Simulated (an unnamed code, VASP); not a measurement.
**One calculation of La, two programs**

INCAR

```
  ALGO = Normal
  EDIFF = 1E-7
  ENCUT = 520
  ISIF = 2
  ISMEAR = -1
  LASPH = True
  LCHARG = False
  LREAL = False
  LWAVE = False
  NBANDS = 24
  NELM = 100
  PREC = Accurate
  SIGMA = 0.1
```

Contents of KPOINTS:

```
k-points
0
Gamma
  7 7 10
```

POSCAR

```
La
1.0
    5.6507891888      0.0000000000      0.0000000000
   -2.8253945944      4.8937269890      0.0000000000
    0.0000000000      0.0000000000      3.3853862241
La
3
Direct
    1.0000000000      1.0000000000      0.0000000000
    0.3333333333      0.6666666667      0.5000000000
    0.6666666667      0.3333333333      0.5000000000
```

Input for the unnamed code:

```yaml
crystal:
  lattice:
    - [5.6507891888, 0.0, 0.0]
    - [-2.8253945944, 4.893726989, 0.0]
    - [0.0, 0.0, 3.3853862241]
  atoms:
    - { symbol: La, position: [1.0, 1.0, 0.0] }
    - { symbol: La, position: [0.3333333333, 0.6666666667, 0.5] }
    - { symbol: La, position: [0.6666666667, 0.3333333333, 0.5] }
hamiltonian:
  xc: lda
  pseudopotentials:
    kind: paw
    paw:
      La: "pseudopotentials/La.paw"
basis:
  ecutwfc: 420
  fft_grid_basis: typed
kpoints:
  mp_grid: { grid: [7, 7, 10], shift: [0, 0, 0] }
magnetization:
  spin_polarized: false
scf:
  occupations: { method: fermi_dirac, width: 0.1 }
  lower_state_search: "off"
output:
  stress: true
```

Alike in both runs: task single point; functional LDA; k mesh 7 × 7 × 10; occupations fermi-dirac, width 0.1 eV; no spin polarisation.

|  | VASP | unnamed code |
| --- | --- | --- |
| version | VASP 6.6.1 | unnamed code |
| potentials or method | VASP PAW LDA potentials, release 64 (La) | plane waves (420 eV) with PAW, scalar-relativistic |
| plane-wave cutoff (eV) | 520 | 420 |
| valence electrons in the cell | 33 | 33 |

|  | VASP | unnamed code | unnamed code less VASP |
| --- | --- | --- | --- |
| pressure (GPa) | 1.2 | 1.3 | +0.10 |
| traceless stress, the component that is largest in VASP (GPa) | 0.24 | 0.25 | +0.011 |

The unnamed code warns that its potentials were made for another functional, while VASP's fit it. LDA's correlation is that of Perdew and Zunger in VASP and of Perdew and Wang (1992) in the unnamed code.

Spin-orbit coupling is off throughout.
